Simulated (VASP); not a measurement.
Write the native input for VASP 6.6.1 that does the following.

```
Task                   : single point
Functional             : LDA
Potentials or basis    : VASP PAW LDA potentials, release 64 (Ni, Se)
Cutoff                 : 520 eV
k mesh                 : 10 × 10 × 8
Occupations            : gaussian, width 0.1 eV
Spin                   : no spin polarisation
Dipole correction      : no
Further INCAR settings : ALGO = Normal; EDIFF = 1e-06; NBANDS = 36
```

The structure of Ni3Se4 lies in POSCAR:

```
Ni3Se4
1.0
    5.8530457518     -1.8025346451     -0.1037617079
    5.8530457518      1.8025346451     -0.1037617079
   -3.1293155483      0.0000000000      5.1996711192
Ni Se
3 4
Direct
    0.0000000000      0.0000000000      0.0000000000
    0.7397013886      0.7397013886      0.7574307989
    0.2602986114      0.2602986114      0.2425692011
    0.8823928848      0.8823928848      0.2228890167
    0.1176071152      0.1176071152      0.7771109833
    0.3655343305      0.3655343305      0.7066304883
    0.6344656695      0.6344656695      0.2933695117
```

These files were run (other wordings do the same):

INCAR

```
ALGO     = Normal         # electronic algorithm
EDIFF    = 1E-6           # SCF threshold, eV
ENCUT    = 520            # plane-wave cutoff, eV
GGA      = CA             # functional
ISIF     = 2              # what is computed and relaxed
ISMEAR   = 0              # smearing method
LASPH    = True           # aspherical terms in the spheres
LCHARG   = True           # write CHGCAR
LELF     = True           # ELF
LREAL    = False          # projectors in reciprocal space
LVHAR    = True         
LWAVE    = False          # write WAVECAR
NBANDS   = 36             # bands
NELM     = 100            # most SCF steps
PREC     = Accurate       # precision mode
SIGMA    = 0.1            # smearing width, eV
```

KPOINTS

```
k-points
0
Gamma
  10 10 8
```

Potentials or basis: VASP PAW LDA potentials, release 64 (Ni, Se).

Launch:

```sh
$ cat potpaw_LDA.64/Ni/POTCAR potpaw_LDA.64/Se/POTCAR > POTCAR
$ mpirun -np 1 vasp_std > vasp.out
```

It gave:

```json
{"Pressure": "0.3 GPa", "Largest force": "0.031 eV/Å", "Band gap on the k mesh": "zero (bands 27 and 28 overlap by 1.08 eV)"}
```

Caveat: the run has no spin polarisation.

Wall time 19 min on 1 thread of Intel(R) Xeon(R) Platinum 8559C (Emerald Rapids), with other jobs on the host, peak memory 0.78 GiB.
